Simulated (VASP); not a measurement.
# ZrBr2Cl (P6/mmm) in VASP: single point with PBE

Aim: the single point of ZrBr2Cl with PBE.

Program: VASP 6.6.1. These are calculated values, not measurements. Logs are shortened: lines on timing, memory, paths and dates and some standing lists are left out, and cuts for length are marked.

## 1. The cell of the first run

Symmetry: P6/mmm, No. 191, hexagonal system. The conventional cell has a = 3.628 Å, b = 3.628 Å, c = 12.532 Å, α = 90.00°, β = 90.00°, γ = 120.00°. Zr (site symmetry 6/mmm) has 2 Br at 2.46 Å within 3.2 Å. Br (site symmetry 6mm) has 1 Zr at 2.46 Å within 3.2 Å. Within 4.8 Å of Cl (site symmetry 6/mmm) lie 6 Cl at 3.63 Å and 2 Br at 3.81 Å.

The cell was generated, and may not be a known phase.

## 2. Single point, PBE

Contents of INCAR:

```
ALGO = Normal
EDIFF = 1E-6
ENCUT = 520
GGA = PE
ISIF = 2
ISMEAR = 0
LASPH = True
LCHARG = True
LELF = True
LREAL = False
LVHAR = True
LWAVE = False
NBANDS = 24
NELM = 100
PREC = Accurate
SIGMA = 0.1
```

Contents of KPOINTS:

```
k-points
0
Gamma
  15 15 4
```

Contents of POSCAR:

```
ZrBr2Cl
1.0
    3.6276177840      0.0000000000      0.0000000000
   -1.8138088920      3.1416091562      0.0000000000
    0.0000000000      0.0000000000     12.5323243365
Zr Br Cl
1 2 1
Direct
    0.0000000000      0.0000000000      0.0000000000
    0.0000000000      0.0000000000      0.8036292622
    0.0000000000      0.0000000000      0.1963707378
    0.0000000000      0.0000000000      0.5000000000
```

Potentials or basis: VASP PAW PBE potentials, release 64 (Zr_sv, Br, Cl).

Started as:

```bash
$ cat potpaw_PBE.64/Zr_sv/POTCAR potpaw_PBE.64/Br/POTCAR potpaw_PBE.64/Cl/POTCAR > POTCAR
$ mpirun -np 1 vasp_std > vasp.out
```

OUTCAR:

```text
EDIFF = 1E-6
   ENCUT = 520
   GGA = PE
   ISIF = 2
   ISMEAR = 0
   LASPH = True
   LREAL = False
   NELM = 100
   PREC = Accurate

 ion  position               nearest neighbor table
   1  0.000  0.000  0.000-   2 2.46   3 2.46
   2  0.000  0.000  0.804-   1 2.46
   3  0.000  0.000  0.196-   1 2.46
   4  0.000  0.000  0.500-

  LATTYP: Found a hexagonal cell.
 ALAT       =     3.6276177840
 C/A-ratio  =     3.4546981195

  Lattice vectors:

 A1 = (   3.6276177840,   0.0000000000,   0.0000000000)
 A2 = (  -1.8138088920,   3.1416091562,   0.0000000000)
 A3 = (   0.0000000000,   0.0000000000,  12.5323243365)

Analysis of symmetry for initial positions (statically):
=====================================================================
 Subroutine PRICEL returns:
 Original cell was already a primitive cell.

 Routine SETGRP: Setting up the symmetry group for a
 hexagonal supercell.

 Subroutine GETGRP returns: Found 24 space group operations
 (whereof 24 operations were pure point group operations)
 out of a pool of 24 trial point group operations.

The static configuration has the point symmetry D_6h.

Analysis of symmetry for dynamics (positions and initial velocities):
=====================================================================
 Subroutine PRICEL returns:
 Original cell was already a primitive cell.

 Routine SETGRP: Setting up the symmetry group for a
 hexagonal supercell.

 Subroutine GETGRP returns: Found 24 space group operations
 (whereof 24 operations were pure point group operations)
 out of a pool of 24 trial point group operations.

The dynamic configuration has the point symmetry D_6h.

 Subroutine INISYM returns: Found 24 space group operations
 (whereof 24 operations are pure point group operations),
 and found     1 'primitive' translations

----------------------------------------------------------------------------------------

                                     Primitive cell

  volume of cell :     142.8254

  direct lattice vectors                    reciprocal lattice vectors
     3.627617784  0.000000000  0.000000000     0.275663000  0.159154107  0.000000000
    -1.813808892  3.141609156  0.000000000     0.000000000  0.318308214  0.000000000
     0.000000000  0.000000000 12.532324337     0.000000000  0.000000000  0.079793658

  length of vectors
     3.627617784  3.627617784 12.532324337     0.318308214  0.318308214  0.079793658

  position of ions in fractional coordinates (direct lattice)
     0.000000000  0.000000000  0.000000000
     0.000000000  0.000000000  0.803629262
     0.000000000  0.000000000  0.196370738
     0.000000000  0.000000000  0.500000000

  ion indices of the primitive-cell ions
   primitive index   ion index
                 1           1
                 2           2
                 3           3
                 4           4

----------------------------------------------------------------------------------------

 KPOINTS: k-points

Automatic generation of k-mesh.
 Grid dimensions read from file:
 generate k-points for:   15   15    4

 Generating k-lattice:

  Cartesian coordinates                     Fractional coordinates (reciprocal lattice)
     0.018377533  0.010610274  0.000000000     0.066666667 -0.000000000  0.000000000
     0.000000000  0.021220548  0.000000000     0.000000000  0.066666667  0.000000000
     0.000000000  0.000000000  0.019948414     0.000000000  0.000000000  0.250000000

  Length of vectors
     0.021220548  0.021220548  0.019948414

  Shift w.r.t. Gamma in fractional coordinates (k-lattice)
     0.000000000  0.000000000  0.000000000

 Subroutine IBZKPT returns following result:
 ===========================================

 Found     81 irreducible k-points:

 Following reciprocal coordinates:
            Coordinates               Weight
  0.000000  0.000000  0.000000      1.000000
  0.066667  0.000000  0.000000      6.000000
  0.133333  0.000000  0.000000      6.000000
  0.200000  0.000000  0.000000      6.000000
  0.266667  0.000000  0.000000      6.000000
  0.333333 -0.000000  0.000000      6.000000
[... 16 lines left out ...]
  0.333333  0.200000  0.000000     12.000000
  0.400000  0.200000  0.000000      6.000000
 [... further k-points ...]
   k-points           NKPTS =     81   k-points in BZ     NKDIM =     81   number of bands    NBANDS=     24
   number of dos      NEDOS =    301   number of ions     NIONS =      4
   total plane-waves  NPLWV =  75264
   dimension x,y,z NGX =    28 NGY =   28 NGZ =   96
   dimension x,y,z NGXF=    56 NGYF=   56 NGZF=  192
   ions per type =               1   2   1
   NGX,Y,Z   is equivalent  to a cutoff of  12.83, 12.83, 12.73 a.u.
   NGXF,Y,Z  is equivalent  to a cutoff of  25.66, 25.66, 25.47 a.u.
 SYSTEM =  unknown system
   PREC   = accura    normal or accurate (medium, high low for compatibility)
   ISTART =      0    job   : 0-new  1-cont  2-samecut
   ICHARG =      2    charge: 1-file 2-atom 10-const
   ISPIN  =      1    spin polarized calculation?
   LNONCOLLINEAR =      F non collinear calculations
   LSORBIT =      F    spin-orbit coupling
   LASPH  =      T    aspherical Exc in radial PAW
   ENCUT  =  520.0 eV  38.22 Ry    6.18 a.u.   6.74  6.74 23.30*2*pi/ulx,y,z
   NELM   =    100;   NELMIN=  2; NELMDL= -5     # of ELM steps
   EDIFF  = 0.1E-05   stopping-criterion for ELM
   LREAL  =      F    real-space projection
   EDIFFG = 0.1E-04   stopping-criterion for IOM
   NSW    =      0    number of steps for IOM
   IBRION =     -1    ionic relax: 0-MD 1-quasi-New 2-CG
   NFREE  =      0    steps in history (QN), initial steepest desc. (CG)
   ISIF   =      2    stress and relaxation
   ISYM   =      2    0-nonsym 1-usesym 2-fastsym
   POTIM  = 0.5000    time-step for ionic-motion
   TEBEG  =    0.0;   TEEND  =   0.0 temperature during run
   PSTRESS=    0.0 pullay stress
   NELECT =      33.0000    total number of electrons
   NUPDOWN=      -1.0000    fix difference up-down
   EMIN   =  10.00;   EMAX   =-10.00  energy-range for DOS
   EFERMI =   0.00;   METHOD = LEGACY
   ISMEAR =     0;   SIGMA  =   0.10  broadening in eV -4-tet -1-fermi 0-gaus
   EFERMI_NEDOS =   21; number of points for ismear=-14 and -15
   IALGO  =     38    algorithm
   IMIX   =      4    mixing-type and parameters
     AMIX     =   0.40;   BMIX     =  1.00
     AMIX_MAG =   1.60;   BMIX_MAG =  1.00
  volume/ion in A,a.u.               =      35.71       240.96
  Fermi-wavevector in a.u.,A,eV,Ry     =   1.004564  1.898351 13.730310  1.009149
  Thomas-Fermi vector in A             =   2.137188
   LORBIT       =      0    0 simple, 1 ext, 2 COOP (PROOUT), +10 PAW based schemes
   GGA     = PE    functional components
   LHFCALC =     F    Hartree Fock is set to
   AEXX    =    0.0000 exact exchange contribution
   IVDW    =     0    specifies the selected vdW correction
   LEPSILON=     F    determine dielectric tensor
   LRPA    =     F    only Hartree local field effects (RPA)
 non-spin polarized calculation
 Gauss-broadening in eV      SIGMA  =   0.10
  energy-cutoff  :      520.00
  volume of cell :      142.83
 maximum number of plane-waves:      3875
 NGX is ok and might be reduce to    28

 number of electron      32.9999997 magnetization

 Free energy of the ion-electron system (eV)
  ---------------------------------------------------
  ext. energy  EPLUGINS =         0.00000000
  ---------------------------------------------------
  free energy    TOTEN  =       -14.36883752 eV

  energy without entropy =      -14.34811067  energy(sigma->0) =      -14.35847409

 E-fermi :   0.0861     XC(G=0):  -7.7277

 val. band max:        0.0537742225   @ k =   0.1333   0.0000   0.0000
 cond. band min:       0.1012196484   @ k =   0.2667   0.0667   0.5000
 fundamental gap:      0.0474454259
 Fermi energy:         0.0860960411

 k-point     1 :       0.0000    0.0000    0.0000
  band No.  band energies     occupation
      1     -49.4138      2.00000
      2     -27.3864      2.00000
      3     -27.3527      2.00000
      4     -27.3527      2.00000
      5     -14.4596      2.00000
      6     -14.1201      2.00000
[... 16 lines left out ...]
     23       5.7070      0.00000
     24       7.7665      0.00000

 k-point     2 :       0.0667    0.0000    0.0000
  band No.  band energies     occupation
      1     -49.4130      2.00000
      2     -27.3851      2.00000
      3     -27.3616      2.00000
      4     -27.3549      2.00000
      5     -14.4398      2.00000
      6     -14.1005      2.00000
[... 16 lines left out ...]
     23       5.7555      0.00000
     24       7.9107      0.00000

 k-point     3 :       0.1333    0.0000    0.0000
  band No.  band energies     occupation
      1     -49.4108      2.00000
      2     -27.3867      2.00000
      3     -27.3816      2.00000
      4     -27.3610      2.00000
      5     -14.3831      2.00000
      6     -14.0442      2.00000
[... 16 lines left out ...]
     23       6.1184      0.00000
     24       8.2199      0.00000

 k-point     4 :       0.2000    0.0000    0.0000
  band No.  band energies     occupation
      1     -49.4076      2.00000
      2     -27.4235      2.00000
      3     -27.3763      2.00000
      4     -27.3699      2.00000
      5     -14.2973      2.00000
      6     -13.9589      2.00000
[... 16 lines left out ...]
     23       6.7910      0.00000
     24       8.3580      0.00000

 k-point     5 :       0.2667    0.0000    0.0000
  band No.  band energies     occupation
      1     -49.4039      2.00000
      2     -27.4653      2.00000
      3     -27.3801      2.00000
      4     -27.3703      2.00000
      5     -14.1953      2.00000
      6     -13.8569      2.00000
[... 16 lines left out ...]
     23       7.2339      0.00000
     24       8.0909      0.00000

 k-point     6 :       0.3333   -0.0000    0.0000
  band No.  band energies     occupation
      1     -49.4003      2.00000
      2     -27.5051      2.00000
      3     -27.3899      2.00000
      4     -27.3645      2.00000
      5     -14.0939      2.00000
      6     -13.7551      2.00000
[... 16 lines left out ...]
     23       7.2700      0.00000
     24       7.7169      0.00000
[... 379 lines left out ...]
 k-point    21 :       0.2000    0.2000    0.0000
  band No.  band energies     occupation
      1     -49.3994      2.00000
      2     -27.4965      2.00000
      3     -27.4108      2.00000
      4     -27.3631      2.00000
      5     -14.0696      2.00000
      6     -13.7308      2.00000
[... 16 lines left out ...]
     23       7.9598      0.00000
     24       8.6886      0.00000

 k-point    22 :       0.2667    0.2000    0.0000
  band No.  band energies     occupation
      1     -49.3968      2.00000
      2     -27.5154      2.00000
      3     -27.4284      2.00000
      4     -27.3589      2.00000
      5     -13.9921      2.00000
      6     -13.6527      2.00000
[... 16 lines left out ...]
     23       7.8734      0.00000
     24       8.6514      0.00000

 k-point    23 :       0.3333    0.2000    0.0000
  band No.  band energies     occupation
      1     -49.3950      2.00000
      2     -27.5272      2.00000
      3     -27.4413      2.00000
      4     -27.3560      2.00000
      5     -13.9383      2.00000
      6     -13.5983      2.00000
[... 16 lines left out ...]
     23       7.8562      0.00000
     24       8.2045      0.00000

 k-point    24 :       0.4000    0.2000    0.0000
  band No.  band energies     occupation
      1     -49.3944      2.00000
      2     -27.5312      2.00000
      3     -27.4460      2.00000
      4     -27.3550      2.00000
      5     -13.9190      2.00000
      6     -13.5788      2.00000
[... 16 lines left out ...]
     23       7.7593      0.00000
     24       8.1204      0.00000

 [... further k-points ...]
[... 5 lines left out ...]
  --------------------------------------------------------------------------------------
  -------------------------------------------------------------------------------------
  Total       -0.0174609     -0.0174609      0.0333166      0.0000000      0.0000000      0.0000000
  in kB       -0.1958723     -0.1958723      0.3737373      0.0000000      0.0000000      0.0000000
  external PRESSURE =      -0.0060024 kB  Pullay stress =       0.0000000 kB

 VOLUME and BASIS-vectors are now :
 -----------------------------------------------------------------------------
  energy-cutoff  :      520.00
  volume of cell :      142.83
      direct lattice vectors                 reciprocal lattice vectors
     3.627617784  0.000000000  0.000000000     0.275663000  0.159154107  0.000000000
    -1.813808892  3.141609156  0.000000000     0.000000000  0.318308214  0.000000000
     0.000000000  0.000000000 12.532324337     0.000000000  0.000000000  0.079793658

 POSITION                                       TOTAL-FORCE (eV/Angst)
 -----------------------------------------------------------------------------------
      0.00000      0.00000      0.00000        -0.000000     -0.000000     -0.000000
      0.00000      0.00000     10.07134        -0.000000      0.000000     -0.010644
      0.00000      0.00000      2.46098         0.000000     -0.000000      0.010644
      0.00000      0.00000      6.26616        -0.000000     -0.000000     -0.000000
 -----------------------------------------------------------------------------------
    total drift:                               -0.000000     -0.000000      0.000000

  FREE ENERGIE OF THE ION-ELECTRON SYSTEM (eV)
  ---------------------------------------------------
  free  energy   TOTEN  =       -14.3688375160 eV

  energy  without entropy=      -14.3481106664  energy(sigma->0) =      -14.35847409
```

It took 3.2 min on 1 thread of Intel Xeon 6975P-C (Granite Rapids), shared host; peak memory 0.44 GiB.

Results:

| Item | Value |
| --- | --- |
| Free energy | -14.3688 eV |
| Pressure | 0.0 GPa |
| Largest force | 0.011 eV/Å |
| Band gap on the k mesh | zero (an odd number of electrons rules out a gap without spin polarisation) |

Forces in eV/Å, atoms in the order of the input:
```
Zr   0.000  0.000  0.000
Br   0.000  0.000 -0.011
Br   0.000  0.000  0.011
Cl   0.000  0.000  0.000
```

Caveat: this functional lacks dispersion, which binds layers or chains, so the pressure and a relaxed spacing across them are unreliable; an odd number of electrons without spin polarisation forces a metal; a magnetic or distorted state may lie lower.

The gap in the log of VASP goes by the Fermi energy; the results here count the filled bands.